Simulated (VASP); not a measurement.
# Fe (Im-3m) in VASP: notebook, part 2 of 2

VASP 6.6.1. Earlier steps stand in the parts before.

### Step 4. Single point, PBE, collinear spin, ferromagnetic start

File INCAR:

```
ALGO = Normal
EDIFF = 1E-6
ENCUT = 600
GGA = PE
GGA_COMPAT = F
ISIF = 2
ISMEAR = -1
ISPIN = 2
LASPH = T
LCHARG = F
LMAXMIX = 4
LORBIT = 11
LREAL = F
LWAVE = F
MAGMOM = 0.4 0.4
NBANDS = 19
NELM = 200
PREC = Accurate
SIGMA = 0.05
```

File KPOINTS:

```
k-points
0
Gamma
  7 14 14
```

File POSCAR:

```
Fe
1.0
   -2.8820000000      2.8820000000      2.8820000000
    1.4410000000     -1.4410000000      1.4410000000
    1.4410000000      1.4410000000     -1.4410000000
Fe
2
Direct
    0.0000000000      0.0000000000      0.0000000000
    0.5000000000      0.0000000000      0.0000000000
```

Potentials or basis: VASP PAW PBE potentials, release 64 (Fe).

The run is started by

```console
$ cat potpaw_PBE.64/Fe/POTCAR > POTCAR
$ mpirun -np 1 vasp_std > vasp.out
```

OUTCAR:

```text
EDIFF = 1E-6
   ENCUT = 600
   GGA = PE
   ISIF = 2
   ISMEAR = -1
   ISPIN = 2
   LASPH = T
   LORBIT = 11
   LREAL = F
   NELM = 200
   PREC = Accurate

 ion  position               nearest neighbor table
   1  0.000  0.000  0.000-   2 2.50   2 2.50   2 2.50   2 2.50   2 2.88   2 2.88   2 2.88   2 2.88

   2  0.500  0.000  0.000-   1 2.50   1 2.50   1 2.50   1 2.50   1 2.88   1 2.88   1 2.88   1 2.88

  LATTYP: Found a base centered orthorhombic cell.
 ALAT       =     2.8820000000
 B/A-ratio  =     1.4142135624
 C/A-ratio  =     1.4142135624

  Lattice vectors:

 A1 = (   1.4410000000,  -1.4410000000,   1.4410000000)
 A2 = (   1.4410000000,   1.4410000000,  -1.4410000000)
 A3 = (   0.0000000000,   2.8820000000,   2.8820000000)

Analysis of symmetry for initial positions (statically):
=====================================================================
 Subroutine PRICEL returns following result:

  LATTYP: Found a body centered cubic cell.
 ALAT       =     2.8820000000
[... 12 lines left out ...]
 Subroutine GETGRP returns: Found  8 space group operations
 (whereof  8 operations were pure point group operations)
 out of a pool of  8 trial point group operations.

The static configuration has the point symmetry D_2h.

Analysis of symmetry for dynamics (positions and initial velocities):
=====================================================================
 Subroutine PRICEL returns following result:

  LATTYP: Found a body centered cubic cell.
 ALAT       =     2.8820000000
[... 12 lines left out ...]
 Subroutine GETGRP returns: Found  8 space group operations
 (whereof  8 operations were pure point group operations)
 out of a pool of  8 trial point group operations.

The dynamic configuration has the point symmetry D_2h.

Analysis of structural, dynamic, and magnetic symmetry:
=====================================================================
 Subroutine PRICEL returns following result:

  LATTYP: Found a body centered cubic cell.
 ALAT       =     2.8820000000
[... 12 lines left out ...]
 Subroutine GETGRP returns: Found  8 space group operations
 (whereof  8 operations were pure point group operations)
 out of a pool of  8 trial point group operations.

The overall configuration has the point symmetry D_2h.

 Subroutine INISYM returns: Found  8 space group operations
 (whereof  8 operations are pure point group operations),
 and found     2 'primitive' translations

----------------------------------------------------------------------------------------

                                     Primitive cell

  volume of cell :      11.9688

  direct lattice vectors                    reciprocal lattice vectors
    -1.441000000  1.441000000  1.441000000     0.000000000  0.346981263  0.346981263
     1.441000000 -1.441000000  1.441000000     0.346981263  0.000000000  0.346981263
     1.441000000  1.441000000 -1.441000000     0.346981263  0.346981263  0.000000000

  length of vectors
     2.495885214  2.495885214  2.495885214     0.490705608  0.490705608  0.490705608

  position of ions in fractional coordinates (direct lattice)
     0.000000000  0.000000000  0.000000000

  ion indices of the primitive-cell ions
   primitive index   ion index
                 1           1

----------------------------------------------------------------------------------------
[... 57 lines left out ...]
   ions per type =               2
   NGX,Y,Z   is equivalent  to a cutoff of  13.32, 13.32, 13.32 a.u.
   NGXF,Y,Z  is equivalent  to a cutoff of  26.64, 26.64, 26.64 a.u.
 SYSTEM =  unknown system
   PREC   = accura    normal or accurate (medium, high low for compatibility)
   ISTART =      0    job   : 0-new  1-cont  2-samecut
   ICHARG =      2    charge: 1-file 2-atom 10-const
   ISPIN  =      2    spin polarized calculation?
   LNONCOLLINEAR =      F non collinear calculations
   LSORBIT =      F    spin-orbit coupling
   LASPH  =      T    aspherical Exc in radial PAW
   ENCUT  =  600.0 eV  44.10 Ry    6.64 a.u.   9.97  4.98  4.98*2*pi/ulx,y,z
   NELM   =    200;   NELMIN=  2; NELMDL= -5     # of ELM steps
   EDIFF  = 0.1E-05   stopping-criterion for ELM
   LREAL  =      F    real-space projection
   EDIFFG = 0.1E-04   stopping-criterion for IOM
   NSW    =      0    number of steps for IOM
   IBRION =     -1    ionic relax: 0-MD 1-quasi-New 2-CG
   NFREE  =      0    steps in history (QN), initial steepest desc. (CG)
   ISIF   =      2    stress and relaxation
   ISYM   =      2    0-nonsym 1-usesym 2-fastsym
   POTIM  = 0.5000    time-step for ionic-motion
   TEBEG  =    0.0;   TEEND  =   0.0 temperature during run
   PSTRESS=    0.0 pullay stress
   NELECT =      16.0000    total number of electrons
   NUPDOWN=      -1.0000    fix difference up-down
   EMIN   =  10.00;   EMAX   =-10.00  energy-range for DOS
   EFERMI =   0.00;   METHOD = LEGACY
   ISMEAR =    -1;   SIGMA  =   0.05  broadening in eV -4-tet -1-fermi 0-gaus
   EFERMI_NEDOS =   21; number of points for ismear=-14 and -15
   IALGO  =     38    algorithm
   IMIX   =      4    mixing-type and parameters
     AMIX     =   0.40;   BMIX     =  1.00
     AMIX_MAG =   1.60;   BMIX_MAG =  1.00
  volume/ion in A,a.u.               =      11.97        80.77
  Fermi-wavevector in a.u.,A,eV,Ry     =   1.431377  2.704911 27.876181  2.048842
  Thomas-Fermi vector in A             =   2.551121
   LORBIT       =     11    0 simple, 1 ext, 2 COOP (PROOUT), +10 PAW based schemes
   GGA     = PE    functional components
   LHFCALC =     F    Hartree Fock is set to
   AEXX    =    0.0000 exact exchange contribution
   IVDW    =     0    specifies the selected vdW correction
   LEPSILON=     F    determine dielectric tensor
   LRPA    =     F    only Hartree local field effects (RPA)
 spin polarized calculation
  energy-cutoff  :      600.00
  volume of cell :       23.94
 maximum number of plane-waves:       818
   NGX = 19   NGY =  9   NGZ =  9

 number of electron      15.9999990 magnetization       4.5393079

 Free energy of the ion-electron system (eV)
  ---------------------------------------------------
  ext. energy  EPLUGINS =         0.00000000
  ---------------------------------------------------
  free energy    TOTEN  =       -16.45789534 eV

  energy without entropy =      -16.44140228  energy(sigma->0) =      -16.44964881

 E-fermi :   5.2537     XC(G=0): -12.8224

 val. band max:        5.2509182696   @ k =  -0.4286  -0.2857   0.2143
 cond. band min:       5.2566005550   @ k =  -0.4286  -0.4286   0.3571
 fundamental gap:      0.0056822855
 Fermi energy:         5.2536694922

 spin component 1

 k-point     1 :       0.0000    0.0000    0.0000
  band No.  band energies     occupation
      1      -2.8299      1.00000
      2       0.6463      1.00000
      3       2.0915      1.00000
      4       3.0870      1.00000
      5       3.0870      1.00000
      6       3.0870      1.00000
[... 517 lines left out ...]
     18      26.0744      0.00000
     19      30.1695      0.00000

 [... further k-points ...]

 spin component 2

 k-point     1 :       0.0000    0.0000    0.0000
  band No.  band energies     occupation
      1      -2.6660      1.00000
      2       1.9696      1.00000
      3       3.8807      1.00000
      4       5.0790      0.97048
      5       5.0792      0.97040
      6       5.0792      0.97039
[... 517 lines left out ...]
     18      26.6313      0.00000
     19      30.2985      0.00000

 [... further k-points ...]
[... 5 lines left out ...]
  --------------------------------------------------------------------------------------
  -------------------------------------------------------------------------------------
  Total       -1.3634218     -1.3635938     -1.3635938     -0.0000000      0.0000077     -0.0000000
  in kB      -91.2554667    -91.2669797    -91.2669797     -0.0000000      0.0005170     -0.0000000
  external PRESSURE =     -91.2631420 kB  Pullay stress =       0.0000000 kB

 VOLUME and BASIS-vectors are now :
 -----------------------------------------------------------------------------
  energy-cutoff  :      600.00
  volume of cell :       23.94
      direct lattice vectors                 reciprocal lattice vectors
    -2.882000000  2.882000000  2.882000000     0.000000000  0.173490632  0.173490632
     1.441000000 -1.441000000  1.441000000     0.346981263  0.000000000  0.346981263
     1.441000000  1.441000000 -1.441000000     0.346981263  0.346981263  0.000000000

 POSITION                                       TOTAL-FORCE (eV/Angst)
 -----------------------------------------------------------------------------------
      0.00000      0.00000      0.00000         0.000000      0.000000     -0.000000
     -1.44100      1.44100      1.44100        -0.000000     -0.000000      0.000000
 -----------------------------------------------------------------------------------
    total drift:                               -0.000000     -0.000000      0.000000

  FREE ENERGIE OF THE ION-ELECTRON SYSTEM (eV)
  ---------------------------------------------------
  free  energy   TOTEN  =       -16.4578953415 eV

  energy  without entropy=      -16.4414022776  energy(sigma->0) =      -16.44964881

 total charge

# of ion       s       p       d       tot
------------------------------------------
    1        0.466   0.494   6.206   7.166
    2        0.466   0.494   6.206   7.166
--------------------------------------------------
tot          0.931   0.988  12.413  14.332

 magnetization (x)

# of ion       s       p       d       tot
------------------------------------------
    1       -0.014  -0.051   2.340   2.275
    2       -0.014  -0.051   2.340   2.275
--------------------------------------------------
tot         -0.027  -0.102   4.679   4.550
```

OSZICAR:

```text
N       E                     dE             d eps       ncg     rms          rms(c)
DAV:   1     0.824613627808E+02    0.82461E+02   -0.74797E+03 18344   0.115E+03
DAV:   2    -0.145442667801E+02   -0.97006E+02   -0.85509E+02 17457   0.212E+02
DAV:   3    -0.183441965802E+02   -0.37999E+01   -0.35205E+01 19078   0.532E+01
DAV:   4    -0.183779221073E+02   -0.33726E-01   -0.33670E-01 19063   0.471E+00
DAV:   5    -0.183782806546E+02   -0.35855E-03   -0.35854E-03 19116   0.451E-01    0.151E+01
DAV:   6    -0.158838332490E+02    0.24944E+01   -0.81523E+00 18820   0.613E+01    0.994E+00
DAV:   7    -0.160570154428E+02   -0.17318E+00   -0.10339E+00 19712   0.190E+01    0.590E+00
DAV:   8    -0.164103210220E+02   -0.35331E+00   -0.13795E-01 25894   0.554E+00    0.353E+00
DAV:   9    -0.163954099007E+02    0.14911E-01   -0.13551E-01 25348   0.475E+00    0.329E+00
DAV:  10    -0.164359236202E+02   -0.40514E-01   -0.89876E-03 25356   0.149E+00    0.213E+00
DAV:  11    -0.164505491351E+02   -0.14626E-01   -0.54916E-03 25566   0.102E+00    0.962E-01
DAV:  12    -0.164570808863E+02   -0.65318E-02   -0.19282E-03 26303   0.612E-01    0.329E-01
DAV:  13    -0.164577021943E+02   -0.62131E-03   -0.23043E-04 24137   0.146E-01    0.183E-01
DAV:  14    -0.164578910593E+02   -0.18886E-03   -0.13798E-04 26049   0.173E-01    0.351E-02
DAV:  15    -0.164578957998E+02   -0.47406E-05   -0.71822E-06 22546   0.375E-02    0.819E-03
DAV:  16    -0.164578953415E+02    0.45831E-06   -0.69692E-07 10152   0.964E-03
   1 F= -.16457895E+02 E0= -.16449649E+02  d E =-.164931E-01  mag=     4.5395
```

stdout:

```text
POSCAR found type information on POSCAR Fe
 POSCAR found :  1 types and       2 ions
 scaLAPACK will be used
 LDA part: xc-table for (Slater+PW92), standard interpolation
 POSCAR, INCAR and KPOINTS ok, starting setup
 FFT: planning ... GRIDC
 FFT: planning ... GRID_SOFT
 FFT: planning ... GRID
 WAVECAR not read
 entering main loop
```

Run time: 6.2 min. Hardware: 1 thread of Oxide Virtual Turin-like, shared host; peak memory 0.26 GiB.

What came out:

```yaml
Free_energy: -16.4579 eV
Pressure: -9.1 GPa
Net_moment: 4.54 μB per cell
Site_moments: Fe +2.27 μB
Valence_electrons_inside_the_program's_atomic_spheres: Fe 7.17
```

Caveat: the cell stands under tension.

### Step 5. Single point, PBE, collinear spin, antiferromagnetic start

File INCAR:

```
SYSTEM = Fe
PREC = Accurate
ENCUT = 600
EDIFF = 1E-6
ISMEAR = -1
SIGMA = 0.05
LREAL = .FALSE.
LASPH = .TRUE.
NELM = 200
ALGO = Normal
ISIF = 2
LWAVE = .FALSE.
LCHARG = .FALSE.
ISPIN = 2
MAGMOM = 1.6 -1.6
LORBIT = 11
LMAXMIX = 4
GGA = PE
NBANDS = 19
GGA_COMPAT = .FALSE.
```

File KPOINTS:

```
regular mesh
0
G
  7 14 14
  0 0 0
```

POSCAR is that of step 4.

The run is started by

```console
$ cat potpaw_PBE.64/Fe/POTCAR > POTCAR
$ mpirun -np 1 vasp_std > vasp.out
```

Wall time 7.4 min (1 thread of Oxide Virtual Turin-like, shared host); peak memory 0.26 GiB.

The run converged. Its results:

* Free energy: -16.0152 eV
* Pressure: -9.6 GPa
* Band gap on the k mesh: zero (filled and empty bands overlap)
* Net moment: 0.00 μB per cell
* Site moments: Fe +2.13, -2.13 μB
* Valence electrons inside the program's atomic spheres: Fe 7.16

Stress tensor (GPa, compression positive):
```
 -4.97   0.00   0.00
  0.00 -11.93   6.10
  0.00   6.10 -11.93
```

Levels at points of the mesh, in eV from the Fermi level:
Spin up:
```csv
k point,band 6,band 7,band 8,band 9,band 10,band 11
"(0.00, 0.00, 0.00)",-1.42,-1.18,-0.98,0.24,1.10,1.30
"(0.00, 0.50, 0.00)",-1.05,0.24,0.32,0.46,1.13,1.15
"(0.00, 0.50, 0.50)",0.02,0.29,0.31,0.92,0.94,1.83
```
Spin down:
```
           k point  band 6  band 7  band 8  band 9  band 10  band 11
(0.00, 0.00, 0.00)   -1.42   -1.18   -0.98    0.24     1.10     1.30
(0.00, 0.50, 0.00)   -1.05    0.24    0.32    0.46     1.13     1.15
(0.00, 0.50, 0.50)    0.02    0.29    0.31    0.92     0.94     1.83
```

Caveat: the stress differs along the axes, from -12 to -5 GPa; the antiferromagnetic order is the one typed at the start, and another may lie lower.
